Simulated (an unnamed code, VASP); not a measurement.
## One calculation of Mn, two programs

Contents of INCAR:

```
PREC     = Accurate       # precision mode
ENCUT    = 500            # plane-wave cutoff, eV
EDIFF    = 1E-7           # SCF threshold, eV
ISMEAR   = 0              # smearing method
SIGMA    = 0.1            # smearing width, eV
LREAL    = False          # projectors in reciprocal space
LASPH    = True           # aspherical terms in the spheres
NELM     = 120            # most SCF steps
ALGO     = Normal         # electronic algorithm
ISIF     = 3              # what is computed and relaxed
LWAVE    = False          # write WAVECAR
LCHARG   = False          # write CHGCAR
GGA      = PE             # functional
IBRION   = 2              # ionic algorithm
NSW      = 100            # ionic steps
EDIFFG   = -0.01          # ionic threshold
GGA_COMPAT= False        
NELMIN   = 4
```

KPOINTS

```
Automatic mesh
0
Gamma
  15 15 18
```

Contents of POSCAR:

```
Mn
1.0
    3.8990595745      0.0000000000      0.0000000000
   -1.9495297872      3.3766846424      0.0000000000
    0.0000000000      0.0000000000      2.4536151046
Mn
3
Direct
    0.0000000000      0.0000000000      0.0000000000
    0.3333333333      0.6666666667      0.5000000000
    0.6666666667      0.3333333333      0.5000000000
```

Input for the unnamed code:

```yaml
crystal:
  lattice:
    - [3.8990595745, 0.0, 0.0]
    - [-1.9495297872, 3.3766846424, 0.0]
    - [0.0, 0.0, 2.4536151046]
  atoms:
    - { symbol: Mn, position: [0.0, 0.0, 0.0] }
    - { symbol: Mn, position: [0.3333333333, 0.6666666667, 0.5] }
    - { symbol: Mn, position: [0.6666666667, 0.3333333333, 0.5] }
basis:
  ecutwfc: 420
kpoints:
  mp_grid: { grid: [15, 15, 18] }
hamiltonian:
  xc: pbe
scf:
  occupations: { method: gaussian, width: 0.1 }
output:
  forces: true
  stress: true
  eigenvalues: true
relax:
  adjacent_minimum: "off"
  f_tol: 0.01
  max_steps: 80
  cell: { stress_tol: 0.05 }
```

Alike in both runs: task relaxation of cell and atoms; functional PBE; k mesh 15 × 15 × 18; occupations gaussian, width 0.1 eV; no spin polarisation.

```csv
,VASP,unnamed code
version,VASP 6.6.1,unnamed code
potentials or method,"VASP PAW PBE potentials, release 64 (Mn_pv)","scalar-relativistic, plane waves, PAW"
plane-wave cutoff (eV),500,420
valence electrons in the cell,39,45
```

|  | VASP | unnamed code | unnamed code less VASP |
| --- | --- | --- | --- |
| gap on the k mesh at the Fermi level, each at its own relaxed structure (eV) | none | none | - |
| relaxed volume (Å³/atom) | 10.77 | 10.78 | +0.004 |
| relaxed length of the cell vector where the two differ most in proportion (Å) | 2.454 | 2.454 | +0.0006 |

A gap of «none» marks a metal or a gap that the smearing closes. VASP's potentials hold 39 valence electrons a cell and the unnamed code's 45, so a difference there can come from the potentials and not from the codes.
